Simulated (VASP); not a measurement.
# YN: single point with PBEsol

The system is YN.

```
Y N
1.0
    -2.01994   -3.49863    4.92983
    -2.01994   -3.49863   -4.92983
     6.05981   -3.49863    0.00000
Y N
8 8
Direct
  0.87500 0.12500 0.33333
  0.62500 0.87500 0.83333
  0.37500 0.62500 0.33333
  0.12500 0.37500 0.83333
  0.62500 0.37500 0.66667
  0.37500 0.12500 0.16667
  0.12500 0.87500 0.66667
  0.87500 0.62500 0.16667
  0.62500 0.37500 0.33333
  0.37500 0.12500 0.83333
  0.12500 0.87500 0.33333
  0.87500 0.62500 0.83333
  0.87500 0.12500 0.66667
  0.62500 0.87500 0.16667
  0.37500 0.62500 0.66667
  0.12500 0.37500 0.16667
```

```yaml
Program: VASP 6.6.1
Task: single point
Functional: PBEsol
Potentials_or_basis: VASP PAW PBE potentials, release 64 (Y_sv, N)
Cutoff: 520 eV
k_mesh: 2 × 2 × 2, shifted
Occupations: gaussian, width 0.1 eV
Spin: no spin polarisation
Dipole_correction: no
Further_INCAR_settings: LREAL = Auto; ALGO = Normal; EDIFF = 1e-07; NBANDS = 78; ISYM = 0
```

| Quantity | Value |
| --- | --- |
| Pressure | -4.9 GPa |
| Largest force | 0.032 eV/Å |
| Band gap on the k mesh | 1.59 eV |

Forces in eV/Å, atoms in the order of the input:
```
Y    0.004 -0.002  0.000
Y    0.004 -0.002  0.000
Y    0.004 -0.002  0.000
Y    0.004 -0.002  0.000
Y   -0.004  0.002  0.000
Y   -0.004  0.002  0.000
Y   -0.004  0.002  0.000
Y   -0.004  0.002  0.000
N    0.028 -0.016  0.000
N    0.028 -0.016  0.000
N    0.028 -0.016  0.000
N    0.028 -0.016  0.000
N   -0.028  0.016  0.000
N   -0.028  0.016  0.000
N   -0.028  0.016  0.000
N   -0.028  0.016  0.000
```

Stress tensor (GPa, compression positive):
```
-4.77  0.06  0.00
 0.06 -4.70  0.00
 0.00  0.00 -5.37
```

Levels at points of the mesh, in eV from the valence-band top:
| k point | band 61 | band 62 | band 63 | band 64 | band 65 | band 66 | band 67 | band 68 |
| --- | --- | --- | --- | --- | --- | --- | --- | --- |
| (0.25, 0.25, 0.25) | -0.63 | -0.49 | -0.03 | 0.00 | 1.59 | 2.71 | 2.91 | 3.30 |

Wall time 4 min on 1 thread of Intel(R) Xeon(R) Platinum 8259CL CPU @ 2.50GHz (Skylake/Cascade Lake), on a shared host, peak memory 0.37 GiB.

Caveat: the PAW data sets were made with another functional, which shifts forces and pressure a little. A k mesh can miss the band edges.
